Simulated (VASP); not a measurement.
# CoSn (P6/mmm) in VASP: further runs

The runs below take CoSn through single point, with PBE.

All numbers are computed with VASP 6.6.1; they aren't measurements. Logs are shortened: lines on timing, memory, paths and dates and some standing lists are left out, and cuts for length are marked.

### Step 1. The cell of the first run

It takes space group P6/mmm (No. 191, hexagonal). The conventional cell has a = 5.246 Å, b = 5.246 Å, c = 4.188 Å, α = 90.00°, β = 90.00°, γ = 120.00°. Co (site symmetry mmm) has 6 Sn at 2.58 to 2.62 Å and 4 Co at 2.62 Å within 3.4 Å. Sn (site symmetry -6m2) has 6 Co at 2.58 Å and 3 Sn at 3.03 Å within 3.4 Å. Sn (site symmetry 6/mmm) has 6 Co at 2.62 Å within 3.5 Å.

### Step 2. Single point, PBE, collinear spin, zero start

Contents of INCAR:

```
SYSTEM = CoSn
ALGO = Normal ; EDIFF = 1E-6
ENCUT = 600 ; GGA = PE
GGA_COMPAT = .FALSE. ; ISIF = 2
ISMEAR = 0 ; ISPIN = 2
LASPH = .TRUE. ; LCHARG = .TRUE.
LELF = .TRUE. ; LMAXMIX = 4
LORBIT = 11 ; LREAL = .FALSE.
LVHAR = .TRUE. ; LWAVE = .FALSE.
MAGMOM = 0 0 0 0 0 0 ; NBANDS = 48
NELM = 200 ; NUPDOWN = 0.0
PREC = Accurate ; SIGMA = 0.15
```

Contents of KPOINTS:

```
k-points
0
G
  5 5 5
  0 0 0
```

Contents of POSCAR:

```
CoSn
1.0
    5.2460399300      0.0000000000      0.0000000000
   -2.6230199600      4.5432038500      0.0000000000
    0.0000000000      0.0000000000      4.1875903000
Co Sn
3 3
Direct
    0.0000000000      0.5000000000      0.0000000000
    0.5000000000      0.5000000000      0.0000000000
    0.5000000000      0.0000000000      0.0000000000
    0.6666666700      0.3333333300      0.5000000000
    0.3333333300      0.6666666700      0.5000000000
    0.0000000000      0.0000000000      0.0000000000
```

Potentials or basis: VASP PAW PBE potentials, release 64 (Co, Sn_d).

Command:

```
> cat potpaw_PBE.64/Co/POTCAR potpaw_PBE.64/Sn_d/POTCAR > POTCAR
> mpirun -np 1 vasp_std > vasp.out
```

OUTCAR:

```text
SYSTEM = CoSn
   EDIFF = 1E-6
   ENCUT = 600
   GGA = PE
   ISIF = 2
   ISMEAR = 0
   ISPIN = 2
   LASPH = .TRUE.
   LORBIT = 11
   LREAL = .FALSE.
   NELM = 200
   NUPDOWN = 0.0
   PREC = Accurate

 ion  position               nearest neighbor table
   1  0.000  0.500  0.000-   4 2.58   5 2.58   4 2.58   5 2.58   6 2.62   6 2.62   2 2.62   2 2.62
                             3 2.62   3 2.62
   2  0.500  0.500  0.000-   4 2.58   5 2.58   4 2.58   5 2.58   3 2.62   3 2.62   1 2.62   1 2.62
                             6 2.62   6 2.62
   3  0.500  0.000  0.000-   4 2.58   5 2.58   4 2.58   5 2.58   2 2.62   2 2.62   6 2.62   6 2.62
                             1 2.62   1 2.62
   4  0.667  0.333  0.500-   3 2.58   3 2.58   1 2.58   1 2.58   2 2.58   2 2.58   5 3.03   5 3.03
                             5 3.03   6 3.68   6 3.68   6 3.68   6 3.68   6 3.68   6 3.68
   5  0.333  0.667  0.500-   3 2.58   3 2.58   1 2.58   1 2.58   2 2.58   2 2.58   4 3.03   4 3.03
                             4 3.03   6 3.68   6 3.68   6 3.68   6 3.68   6 3.68   6 3.68
   6  0.000  0.000  0.000-   1 2.62   1 2.62   3 2.62   3 2.62   2 2.62   2 2.62   5 3.68   4 3.68
                             5 3.68   4 3.68   4 3.68   4 3.68   5 3.68   5 3.68   4 3.68   5 3.68

  LATTYP: Found a hexagonal cell.
 ALAT       =     5.2460399300
 C/A-ratio  =     0.7982383581

  Lattice vectors:

 A1 = (   5.2460399300,   0.0000000000,   0.0000000000)
 A2 = (  -2.6230199600,   4.5432038500,   0.0000000000)
 A3 = (   0.0000000000,   0.0000000000,   4.1875903000)

Analysis of symmetry for initial positions (statically):
=====================================================================
 Subroutine PRICEL returns:
 Original cell was already a primitive cell.

 Routine SETGRP: Setting up the symmetry group for a
 hexagonal supercell.

 Subroutine GETGRP returns: Found 24 space group operations
 (whereof 24 operations were pure point group operations)
 out of a pool of 24 trial point group operations.

The static configuration has the point symmetry D_6h.

Analysis of symmetry for dynamics (positions and initial velocities):
=====================================================================
 Subroutine PRICEL returns:
 Original cell was already a primitive cell.

 Routine SETGRP: Setting up the symmetry group for a
 hexagonal supercell.

 Subroutine GETGRP returns: Found 24 space group operations
 (whereof 24 operations were pure point group operations)
 out of a pool of 24 trial point group operations.

The dynamic configuration has the point symmetry D_6h.

Analysis of structural, dynamic, and magnetic symmetry:
=====================================================================
 Subroutine PRICEL returns:
 Original cell was already a primitive cell.

 Routine SETGRP: Setting up the symmetry group for a
 hexagonal supercell.

 Subroutine GETGRP returns: Found 24 space group operations
 (whereof 24 operations were pure point group operations)
 out of a pool of 24 trial point group operations.

The overall configuration has the point symmetry D_6h.

 Subroutine INISYM returns: Found 24 space group operations
 (whereof 24 operations are pure point group operations),
 and found     1 'primitive' translations

----------------------------------------------------------------------------------------

                                     Primitive cell

  volume of cell :      99.8063

  direct lattice vectors                    reciprocal lattice vectors
     5.246039930  0.000000000  0.000000000     0.190619975  0.110054494  0.000000000
    -2.623019960  4.543203850  0.000000000     0.000000000  0.220108988  0.000000000
     0.000000000  0.000000000  4.187590300     0.000000000  0.000000000  0.238800821

  length of vectors
     5.246039930  5.246039929  4.187590300     0.220108988  0.220108988  0.238800821

  position of ions in fractional coordinates (direct lattice)
     0.000000000  0.500000000  0.000000000
     0.500000000  0.500000000  0.000000000
     0.500000000  0.000000000  0.000000000
     0.666666670  0.333333330  0.500000000
     0.333333330  0.666666670  0.500000000
     0.000000000  0.000000000  0.000000000

  ion indices of the primitive-cell ions
   primitive index   ion index
                 1           1
                 2           2
                 3           3
                 4           4
[... 48 lines left out ...]
   total plane-waves  NPLWV =  63504
   dimension x,y,z NGX =    42 NGY =   42 NGZ =   36
   dimension x,y,z NGXF=    84 NGYF=   84 NGZF=   72
   ions per type =               3   3
   NGX,Y,Z   is equivalent  to a cutoff of  13.31, 13.31, 14.29 a.u.
   NGXF,Y,Z  is equivalent  to a cutoff of  26.62, 26.62, 28.58 a.u.
 SYSTEM =  CoSn
   PREC   = accura    normal or accurate (medium, high low for compatibility)
   ISTART =      0    job   : 0-new  1-cont  2-samecut
   ICHARG =      2    charge: 1-file 2-atom 10-const
   ISPIN  =      2    spin polarized calculation?
   LNONCOLLINEAR =      F non collinear calculations
   LSORBIT =      F    spin-orbit coupling
   LASPH  =      T    aspherical Exc in radial PAW
   ENCUT  =  600.0 eV  44.10 Ry    6.64 a.u.  10.48 10.48  8.36*2*pi/ulx,y,z
   NELM   =    200;   NELMIN=  2; NELMDL= -5     # of ELM steps
   EDIFF  = 0.1E-05   stopping-criterion for ELM
   LREAL  =      F    real-space projection
   EDIFFG = 0.1E-04   stopping-criterion for IOM
   NSW    =      0    number of steps for IOM
   IBRION =     -1    ionic relax: 0-MD 1-quasi-New 2-CG
   NFREE  =      0    steps in history (QN), initial steepest desc. (CG)
   ISIF   =      2    stress and relaxation
   ISYM   =      2    0-nonsym 1-usesym 2-fastsym
   POTIM  = 0.5000    time-step for ionic-motion
   TEBEG  =    0.0;   TEEND  =   0.0 temperature during run
   PSTRESS=    0.0 pullay stress
   NELECT =      69.0000    total number of electrons
   NUPDOWN=       0.0000    fix difference up-down
   EMIN   =  10.00;   EMAX   =-10.00  energy-range for DOS
   EFERMI =   0.00;   METHOD = LEGACY
   ISMEAR =     0;   SIGMA  =   0.15  broadening in eV -4-tet -1-fermi 0-gaus
   EFERMI_NEDOS =   21; number of points for ismear=-14 and -15
   IALGO  =     38    algorithm
   IMIX   =      4    mixing-type and parameters
     AMIX     =   0.40;   BMIX     =  1.00
     AMIX_MAG =   1.60;   BMIX_MAG =  1.00
  volume/ion in A,a.u.               =      16.63       112.25
  Fermi-wavevector in a.u.,A,eV,Ry     =   1.447567  2.735504 28.510312  2.095449
  Thomas-Fermi vector in A             =   2.565507
   LORBIT       =     11    0 simple, 1 ext, 2 COOP (PROOUT), +10 PAW based schemes
   GGA     = PE    functional components
   LHFCALC =     F    Hartree Fock is set to
   AEXX    =    0.0000 exact exchange contribution
   IVDW    =     0    specifies the selected vdW correction
   LEPSILON=     F    determine dielectric tensor
   LRPA    =     F    only Hartree local field effects (RPA)
 spin polarized calculation
 Gauss-broadening in eV      SIGMA  =   0.15
  energy-cutoff  :      600.00
  volume of cell :       99.81
 maximum number of plane-waves:      3377
 NGX is ok and might be reduce to    42

 number of electron      69.0000021 magnetization       0.0000000

 number of electron      69.0000021 magnetization      -0.0000000

 Free energy of the ion-electron system (eV)
  ---------------------------------------------------
  ext. energy  EPLUGINS =         0.00000000
  ---------------------------------------------------
  free energy    TOTEN  =       -33.25814372 eV

  energy without entropy =      -33.21978845  energy(sigma->0) =      -33.23896609

 E-fermi :  10.1067     XC(G=0): -11.8590

 val. band max:       10.0222039391   @ k =   0.2000  -0.0000   0.0000
 cond. band min:      10.1551738698   @ k =   0.0000   0.0000   0.4000
 fundamental gap:      0.1329699307
 Fermi energy:        10.1067124409

 spin component 1

 k-point     1 :       0.0000    0.0000    0.0000
  band No.  band energies     occupation
      1     -11.3839      1.00000
      2     -11.2680      1.00000
      3     -11.2680      1.00000
      4     -11.2160      1.00000
      5     -11.2160      1.00000
      6     -11.1258      1.00000
[... 724 lines left out ...]
     45      18.7664      0.00000
     46      19.6230      0.00000
 Fermi energy:        10.1067116764

 spin component 2

 k-point     1 :       0.0000    0.0000    0.0000
  band No.  band energies     occupation
      1     -11.3838      1.00000
      2     -11.2680      1.00000
      3     -11.2680      1.00000
      4     -11.2160      1.00000
      5     -11.2160      1.00000
      6     -11.1258      1.00000
[... 724 lines left out ...]
     45      18.7664      0.00000
     46      19.6230      0.00000
 [bands above 46 left out]

------------------------ aborting loop because EDIFF is reached ----------------------------------------

  FORCE on cell =-STRESS in cart. coord.  units (eV):
  Direction    XX          YY          ZZ          XY          YZ          ZX
  --------------------------------------------------------------------------------------
  -------------------------------------------------------------------------------------
  Total        2.3400980      2.3400980      2.7808492      0.0000000      0.0000000      0.0000000
  in kB       37.5652792     37.5652792     44.6405996      0.0000000      0.0000000      0.0000000
  external PRESSURE =      39.9237193 kB  Pullay stress =       0.0000000 kB

 VOLUME and BASIS-vectors are now :
 -----------------------------------------------------------------------------
  energy-cutoff  :      600.00
  volume of cell :       99.81
      direct lattice vectors                 reciprocal lattice vectors
     5.246039930  0.000000000  0.000000000     0.190619975  0.110054494  0.000000000
    -2.623019960  4.543203850  0.000000000     0.000000000  0.220108988  0.000000000
     0.000000000  0.000000000  4.187590300     0.000000000  0.000000000  0.238800821

 POSITION                                       TOTAL-FORCE (eV/Angst)
 -----------------------------------------------------------------------------------
     -1.31151      2.27160      0.00000        -0.000000      0.000000      0.000000
      1.31151      2.27160      0.00000        -0.000000      0.000000      0.000000
      2.62302      0.00000      0.00000        -0.000000      0.000000      0.000000
      2.62302      1.51440      2.09380         0.000000      0.000000      0.000000
     -0.00000      3.02880      2.09380        -0.000000     -0.000000      0.000000
      0.00000      0.00000      0.00000        -0.000000      0.000000      0.000000
 -----------------------------------------------------------------------------------
    total drift:                                0.000000      0.000000     -0.000000

  FREE ENERGIE OF THE ION-ELECTRON SYSTEM (eV)
  ---------------------------------------------------
  free  energy   TOTEN  =       -33.2581437220 eV

  energy  without entropy=      -33.2197884545  energy(sigma->0) =      -33.23896609

 total charge

# of ion       s       p       d       tot
------------------------------------------
    1        0.405   0.474   7.485   8.364
    2        0.405   0.474   7.485   8.364
    3        0.405   0.474   7.485   8.364
    4        1.128   1.274  10.076  12.478
    5        1.128   1.274  10.076  12.478
    6        1.161   1.120  10.043  12.324
--------------------------------------------------
tot          4.631   5.090  52.650  62.371

 magnetization (x)

# of ion       s       p       d       tot
------------------------------------------
    1       -0.000   0.000  -0.000  -0.000
    2       -0.000   0.000  -0.000  -0.000
    3       -0.000   0.000  -0.000  -0.000
    4       -0.000   0.000  -0.000  -0.000
    5       -0.000   0.000  -0.000  -0.000
    6       -0.000   0.000  -0.000  -0.000
--------------------------------------------------
tot         -0.000   0.000  -0.000  -0.000
```

Wall time 6.7 min (1 thread of Oxide Virtual Turin-like, shared host); peak memory 0.32 GiB.

Results:

| Quantity | Value |
| --- | --- |
| Free energy | -33.2581 eV |
| Pressure | 4.0 GPa |
| Net moment | 0.00 μB per cell |
| Valence electrons inside the program's atomic spheres | Co 8.36; Sn 12.48, 12.32 (each value once) |

Caveat: the cell stands under pressure; spin-orbit coupling is left out, which moves the levels of the heavy elements; the total moment is fixed, so each spin has its own Fermi level.

(Continued in part 2 of 2.)
